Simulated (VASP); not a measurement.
# GaN (F-43m) in VASP: single point with LDA

Aim: the single point of GaN with LDA.

Everything below comes from runs of VASP 6.6.1. Logs are shortened: lines on timing, memory, paths and dates and some standing lists are left out, and cuts for length are marked.

## Step 1: The cell of the first run

The structure is cubic, space group F-43m (No. 216). Conventional cell: a = 4.403 Å, b = 4.403 Å, c = 4.403 Å, α = 90.00°, β = 90.00°, γ = 90.00°. Within 2.5 Å of Ga (site symmetry -43m) lie 4 N at 1.91 Å. N (site symmetry -43m) has 4 Ga at 1.91 Å within 2.5 Å.

## Step 2: Single point, LDA

Input file INCAR:

```
  PREC = Accurate
  ENCUT = 1330
  EDIFF = 1E-6
  ISMEAR = 0
  SIGMA = 0.05
  LREAL = F
  LASPH = T
  NELM = 120
  ALGO = Normal
  ISIF = 2
  LWAVE = F
  LCHARG = F
  NBANDS = 16
  GGA_COMPAT = F
```

Input file KPOINTS:

```
regular mesh
0
Gamma
  6 6 6
```

Input file POSCAR:

```
GaN
1.0
    0.0000000000      2.2015201946      2.2015201946
    2.2015201946      0.0000000000      2.2015201946
    2.2015201946      2.2015201946      0.0000000000
Ga N
1 1
Direct
    0.0000000000      0.0000000000      0.0000000000
    0.2500000000      0.2500000000      0.2500000000
```

Potentials or basis: VASP PAW LDA potentials, release 64 (Ga_d, N_h).

Launch:

```
$ cat potpaw_LDA.64/Ga_d/POTCAR potpaw_LDA.64/N_h/POTCAR > POTCAR
$ mpirun -np 1 vasp_std > vasp.out
```

OUTCAR:

```text
PREC = Accurate
   ENCUT = 1330
   EDIFF = 1E-6
   ISMEAR = 0
   LREAL = F
   LASPH = T
   NELM = 120
   ISIF = 2

 ion  position               nearest neighbor table
   1  0.000  0.000  0.000-   2 1.91   2 1.91   2 1.91   2 1.91
   2  0.250  0.250  0.250-   1 1.91   1 1.91   1 1.91   1 1.91

  LATTYP: Found a face centered cubic cell.
 ALAT       =     4.4030403892

  Lattice vectors:

 A1 = (   0.0000000000,   2.2015201946,   2.2015201946)
 A2 = (   2.2015201946,   0.0000000000,   2.2015201946)
 A3 = (   2.2015201946,   2.2015201946,   0.0000000000)

Analysis of symmetry for initial positions (statically):
=====================================================================
 Subroutine PRICEL returns:
 Original cell was already a primitive cell.

 Routine SETGRP: Setting up the symmetry group for a
 face centered cubic supercell.

 Subroutine GETGRP returns: Found 24 space group operations
 (whereof 24 operations were pure point group operations)
 out of a pool of 48 trial point group operations.

The static configuration has the point symmetry T_d .

Analysis of symmetry for dynamics (positions and initial velocities):
=====================================================================
 Subroutine PRICEL returns:
 Original cell was already a primitive cell.

 Routine SETGRP: Setting up the symmetry group for a
 face centered cubic supercell.

 Subroutine GETGRP returns: Found 24 space group operations
 (whereof 24 operations were pure point group operations)
 out of a pool of 48 trial point group operations.

The dynamic configuration has the point symmetry T_d .

 Subroutine INISYM returns: Found 24 space group operations
 (whereof 24 operations are pure point group operations),
 and found     1 'primitive' translations

----------------------------------------------------------------------------------------

                                     Primitive cell

  volume of cell :      21.3402

  direct lattice vectors                    reciprocal lattice vectors
     0.000000000  2.201520195  2.201520195    -0.227115791  0.227115791  0.227115791
     2.201520195  0.000000000  2.201520195     0.227115791 -0.227115791  0.227115791
     2.201520195  2.201520195  0.000000000     0.227115791  0.227115791 -0.227115791

  length of vectors
     3.113419717  3.113419717  3.113419717     0.393376089  0.393376089  0.393376089

  position of ions in fractional coordinates (direct lattice)
     0.000000000  0.000000000  0.000000000
     0.250000000  0.250000000  0.250000000

  ion indices of the primitive-cell ions
   primitive index   ion index
                 1           1
                 2           2

----------------------------------------------------------------------------------------

 KPOINTS: regular mesh

Automatic generation of k-mesh.
 Grid dimensions read from file:
 generate k-points for:    6    6    6

 Generating k-lattice:

  Cartesian coordinates                     Fractional coordinates (reciprocal lattice)
    -0.037852632  0.037852632  0.037852632     0.166666667  0.000000000  0.000000000
     0.037852632 -0.037852632  0.037852632     0.000000000  0.166666667  0.000000000
     0.037852632  0.037852632 -0.037852632     0.000000000  0.000000000  0.166666667

  Length of vectors
     0.065562681  0.065562681  0.065562681

  Shift w.r.t. Gamma in fractional coordinates (k-lattice)
     0.000000000  0.000000000  0.000000000

 Subroutine IBZKPT returns following result:
 ===========================================

 Found     16 irreducible k-points:

 Following reciprocal coordinates:
            Coordinates               Weight
  0.000000  0.000000  0.000000      1.000000
  0.166667  0.000000  0.000000      8.000000
  0.333333  0.000000  0.000000      8.000000
  0.500000  0.000000  0.000000      4.000000
  0.166667  0.166667  0.000000      6.000000
  0.333333  0.166667  0.000000     24.000000
[... 8 lines left out ...]
 -0.333333  0.333333  0.166667     24.000000
 -0.333333  0.500000  0.166667     12.000000
   k-points           NKPTS =     16   k-points in BZ     NKDIM =     16   number of bands    NBANDS=     16
   number of dos      NEDOS =    301   number of ions     NIONS =      2
   total plane-waves  NPLWV =  64000
   dimension x,y,z NGX =    40 NGY =   40 NGZ =   40
   dimension x,y,z NGXF=    80 NGYF=   80 NGZF=   80
   ions per type =               1   1
   NGX,Y,Z   is equivalent  to a cutoff of  21.36, 21.36, 21.36 a.u.
   NGXF,Y,Z  is equivalent  to a cutoff of  42.72, 42.72, 42.72 a.u.
 SYSTEM =  unknown system
   PREC   = accura    normal or accurate (medium, high low for compatibility)
   ISTART =      0    job   : 0-new  1-cont  2-samecut
   ICHARG =      2    charge: 1-file 2-atom 10-const
   ISPIN  =      1    spin polarized calculation?
   LNONCOLLINEAR =      F non collinear calculations
   LSORBIT =      F    spin-orbit coupling
   LASPH  =      T    aspherical Exc in radial PAW
   ENCUT  = 1330.0 eV  97.75 Ry    9.89 a.u.   9.26  9.26  9.26*2*pi/ulx,y,z
   NELM   =    120;   NELMIN=  2; NELMDL= -5     # of ELM steps
   EDIFF  = 0.1E-05   stopping-criterion for ELM
   LREAL  =      F    real-space projection
   EDIFFG = 0.1E-04   stopping-criterion for IOM
   NSW    =      0    number of steps for IOM
   IBRION =     -1    ionic relax: 0-MD 1-quasi-New 2-CG
   NFREE  =      0    steps in history (QN), initial steepest desc. (CG)
   ISIF   =      2    stress and relaxation
   ISYM   =      2    0-nonsym 1-usesym 2-fastsym
   POTIM  = 0.5000    time-step for ionic-motion
   TEBEG  =    0.0;   TEEND  =   0.0 temperature during run
   PSTRESS=    0.0 pullay stress
   NELECT =      18.0000    total number of electrons
   NUPDOWN=      -1.0000    fix difference up-down
   EMIN   =  10.00;   EMAX   =-10.00  energy-range for DOS
   EFERMI =   0.00;   METHOD = LEGACY
   ISMEAR =     0;   SIGMA  =   0.05  broadening in eV -4-tet -1-fermi 0-gaus
   EFERMI_NEDOS =   21; number of points for ismear=-14 and -15
   IALGO  =     38    algorithm
   IMIX   =      4    mixing-type and parameters
     AMIX     =   0.40;   BMIX     =  1.00
     AMIX_MAG =   1.60;   BMIX_MAG =  1.00
  volume/ion in A,a.u.               =      10.67        72.01
  Fermi-wavevector in a.u.,A,eV,Ry     =   1.546796  2.923020 32.552991  2.392577
  Thomas-Fermi vector in A             =   2.651981
   LORBIT       =      0    0 simple, 1 ext, 2 COOP (PROOUT), +10 PAW based schemes
   GGA     = CA    functional components
   LHFCALC =     F    Hartree Fock is set to
   AEXX    =    0.0000 exact exchange contribution
   IVDW    =     0    specifies the selected vdW correction
   LEPSILON=     F    determine dielectric tensor
   LRPA    =     F    only Hartree local field effects (RPA)
 non-spin polarized calculation
 Gauss-broadening in eV      SIGMA  =   0.05
  energy-cutoff  :     1330.00
  volume of cell :       21.34
 maximum number of plane-waves:      2397
 NGX is ok and might be reduce to    40

 number of electron      18.0000001 magnetization

 Free energy of the ion-electron system (eV)
  ---------------------------------------------------
  ext. energy  EPLUGINS =         0.00000000
  ---------------------------------------------------
  free energy    TOTEN  =       -13.91890704 eV

  energy without entropy =      -13.91890704  energy(sigma->0) =      -13.91890704

 E-fermi :   6.4564     XC(G=0): -12.5117

 val. band max:        6.1687306089   @ k =   0.0000   0.0000   0.0000
 cond. band min:       8.3704052094   @ k =   0.0000   0.0000   0.0000
 fundamental gap:      2.2016746005
 Fermi energy:         6.4563922166

 k-point     1 :       0.0000    0.0000    0.0000
  band No.  band energies     occupation
      1     -10.2658      2.00000
      2      -7.4763      2.00000
      3      -7.4763      2.00000
      4      -7.4763      2.00000
      5      -7.0813      2.00000
      6      -7.0813      2.00000
[... 8 lines left out ...]
     15      25.3782      0.00000
     16      25.3782      0.00000

 k-point     2 :       0.1667    0.0000    0.0000
  band No.  band energies     occupation
      1      -9.9330      2.00000
      2      -7.4349      2.00000
      3      -7.4349      2.00000
      4      -7.3571      2.00000
      5      -7.0835      2.00000
      6      -7.0835      2.00000
[... 8 lines left out ...]
     15      23.4106      0.00000
     16      23.4106      0.00000

 k-point     3 :       0.3333    0.0000    0.0000
  band No.  band energies     occupation
      1      -9.3580      2.00000
      2      -7.3799      2.00000
      3      -7.3799      2.00000
      4      -7.0566      2.00000
      5      -7.0566      2.00000
      6      -6.6499      2.00000
[... 8 lines left out ...]
     15      24.2871      0.00000
     16      24.2871      0.00000

 k-point     4 :       0.5000    0.0000    0.0000
  band No.  band energies     occupation
      1      -9.1682      2.00000
      2      -7.3698      2.00000
      3      -7.3698      2.00000
      4      -7.0241      2.00000
      5      -7.0241      2.00000
      6      -5.7021      2.00000
[... 8 lines left out ...]
     15      26.4756      0.00000
     16      26.4756      0.00000

 k-point     5 :       0.1667    0.1667    0.0000
  band No.  band energies     occupation
      1      -9.8260      2.00000
      2      -7.3925      2.00000
      3      -7.3925      2.00000
      4      -7.3848      2.00000
      5      -7.0998      2.00000
      6      -7.0579      2.00000
[... 8 lines left out ...]
     15      27.3468      0.00000
     16      27.4025      0.00000

 k-point     6 :       0.3333    0.1667    0.0000
  band No.  band energies     occupation
      1      -9.3500      2.00000
      2      -7.3626      2.00000
      3      -7.3193      2.00000
      4      -7.2023      2.00000
      5      -7.0322      2.00000
      6      -6.7461      2.00000
[... 8 lines left out ...]
     15      26.2042      0.00000
     16      26.7548      0.00000

 k-point     7 :       0.5000    0.1667    0.0000
  band No.  band energies     occupation
      1      -9.1000      2.00000
      2      -7.3613      2.00000
      3      -7.3011      2.00000
      4      -7.1121      2.00000
      5      -7.0208      2.00000
      6      -5.6334      2.00000
[... 8 lines left out ...]
     15      26.1224      0.00000
     16      27.1674      0.00000

 k-point     8 :      -0.3333    0.1667    0.0000
  band No.  band energies     occupation
      1      -9.1513      2.00000
      2      -7.3629      2.00000
      3      -7.3177      2.00000
      4      -7.0796      2.00000
      5      -7.0769      2.00000
      6      -5.9695      2.00000
[... 8 lines left out ...]
     15      23.8671      0.00000
     16      26.7298      0.00000

 k-point     9 :      -0.1667    0.1667    0.0000
  band No.  band energies     occupation
      1      -9.5242      2.00000
      2      -7.3835      2.00000
      3      -7.3827      2.00000
      4      -7.1527      2.00000
      5      -7.1094      2.00000
      6      -6.9326      2.00000
[... 8 lines left out ...]
     15      23.4677      0.00000
     16      26.7429      0.00000

 k-point    10 :       0.3333    0.3333    0.0000
  band No.  band energies     occupation
      1      -9.1356      2.00000
      2      -7.3368      2.00000
      3      -7.2061      2.00000
      4      -7.2061      2.00000
      5      -7.0110      2.00000
      6      -6.3852      2.00000
[... 8 lines left out ...]
     15      29.3153      0.00000
     16      29.6715      0.00000

 k-point    11 :       0.5000    0.3333    0.0000
  band No.  band energies     occupation
      1      -8.9942      2.00000
      2      -7.3496      2.00000
      3      -7.1705      2.00000
      4      -7.1626      2.00000
      5      -7.0072      2.00000
      6      -5.4213      2.00000
[... 8 lines left out ...]
     15      29.3847      0.00000
     16      29.7690      0.00000

 k-point    12 :      -0.3333    0.3333    0.0000
  band No.  band energies     occupation
      1      -8.9980      2.00000
      2      -7.3485      2.00000
      3      -7.2024      2.00000
      4      -7.1419      2.00000
      5      -7.0603      2.00000
      6      -5.1319      2.00000
[... 8 lines left out ...]
     15      25.6397      0.00000
     16      29.9927      0.00000

 k-point    13 :       0.5000    0.5000    0.0000
  band No.  band energies     occupation
      1      -8.9590      2.00000
      2      -7.3936      2.00000
      3      -7.1016      2.00000
      4      -7.1016      2.00000
      5      -6.9875      2.00000
      6      -5.2372      2.00000
[... 8 lines left out ...]
     15      29.1077      0.00000
     16      31.3879      0.00000

 k-point    14 :       0.5000    0.3333    0.1667
  band No.  band energies     occupation
      1      -9.0861      2.00000
      2      -7.3135      2.00000
      3      -7.2937      2.00000
      4      -7.1577      2.00000
      5      -7.0382      2.00000
      6      -5.8997      2.00000
[... 8 lines left out ...]
     15      26.6684      0.00000
     16      29.5549      0.00000

 k-point    15 :      -0.3333    0.3333    0.1667
  band No.  band energies     occupation
      1      -8.9978      2.00000
      2      -7.3339      2.00000
      3      -7.2513      2.00000
      4      -7.1121      2.00000
      5      -7.0550      2.00000
      6      -5.1277      2.00000
[... 8 lines left out ...]
     15      25.5447      0.00000
     16      29.8803      0.00000

 k-point    16 :      -0.3333    0.5000    0.1667
  band No.  band energies     occupation
      1      -8.9565      2.00000
      2      -7.3322      2.00000
      3      -7.2251      2.00000
      4      -7.0928      2.00000
      5      -7.0343      2.00000
      6      -4.9562      2.00000
[... 8 lines left out ...]
     15      27.3996      0.00000
     16      30.2729      0.00000

------------------------ aborting loop because EDIFF is reached ----------------------------------------

  FORCE on cell =-STRESS in cart. coord.  units (eV):
  Direction    XX          YY          ZZ          XY          YZ          ZX
  --------------------------------------------------------------------------------------
  -------------------------------------------------------------------------------------
  Total        1.1753896      1.1753896      1.1753896      0.0000000     -0.0000000     -0.0000000
  in kB       88.2458758     88.2458758     88.2458758      0.0000000     -0.0000000     -0.0000000
  external PRESSURE =      88.2458758 kB  Pullay stress =       0.0000000 kB

 VOLUME and BASIS-vectors are now :
 -----------------------------------------------------------------------------
  energy-cutoff  :     1330.00
  volume of cell :       21.34
      direct lattice vectors                 reciprocal lattice vectors
     0.000000000  2.201520195  2.201520195    -0.227115791  0.227115791  0.227115791
     2.201520195  0.000000000  2.201520195     0.227115791 -0.227115791  0.227115791
     2.201520195  2.201520195  0.000000000     0.227115791  0.227115791 -0.227115791

 POSITION                                       TOTAL-FORCE (eV/Angst)
 -----------------------------------------------------------------------------------
      0.00000      0.00000      0.00000        -0.000000     -0.000000     -0.000000
      1.10076      1.10076      1.10076         0.000000      0.000000      0.000000
 -----------------------------------------------------------------------------------
    total drift:                               -0.000000     -0.000000     -0.000000

  FREE ENERGIE OF THE ION-ELECTRON SYSTEM (eV)
  ---------------------------------------------------
  free  energy   TOTEN  =       -13.9189070428 eV

  energy  without entropy=      -13.9189070428  energy(sigma->0) =      -13.91890704
```

It took 20 s on 1 thread of Intel Xeon Platinum 8259CL at 2.50GHz (Skylake/Cascade Lake), shared host; peak memory 0.21 GiB.

What came out:

```yaml
Free_energy: -13.9189 eV
Pressure: 8.8 GPa
Band_gap_on_the_k_mesh: 2.20 eV
```

Caveat: the cell stands under pressure.
